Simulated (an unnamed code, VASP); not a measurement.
**One calculation of CdF2, two programs**

```
CELL_PARAMETERS angstrom
0.00000 2.48967 2.64403
2.48967 0.00000 2.64403
2.48967 2.48967 0.00000
ATOMIC_POSITIONS crystal
Cd 0.00000 0.00000 0.00000
F 0.25000 0.25000 0.25000
F 0.75000 0.75000 0.75000
```

Alike in both runs: task single point; functional PBEsol; k mesh 8 × 8 × 8; occupations gaussian, width 0.05 eV; no spin polarisation.

|  | VASP | unnamed code |
| --- | --- | --- |
| version | VASP 6.6.1 | unnamed code |
| potentials or method | VASP PAW PBE potentials, release 64 (Cd, F) | scalar-relativistic, plane waves, PAW |
| plane-wave cutoff (eV) | 520 | 520 |
| valence electrons in the cell | 26 | 34 |

|  | VASP | unnamed code | unnamed code less VASP |
| --- | --- | --- | --- |
| gap on the k mesh at the Fermi level (eV) | 3.44 | 3.48 | +0.046 |
| least direct gap on the mesh (eV) | 3.57 | 3.61 | +0.045 |

VASP's potentials were made for PBE, not for PBEsol. VASP's potentials hold 26 valence electrons a cell and the unnamed code's 34, so a difference there can come from the potentials and not from the codes.

Time and hardware:

- unnamed code: 3.4 s of wall time on 1 thread of an Arm Neoverse V1, started by `dft run input.yaml --threads 1 --pin off --max-ram 2048MiB --backend cpu --events-out ev --progress --plain --runs-dir out`.

Each run was timed once on a host shared with other jobs, which can slow it. A time includes anything else that the run computed. The unnamed code was a development build. These times show the scale of the cost.
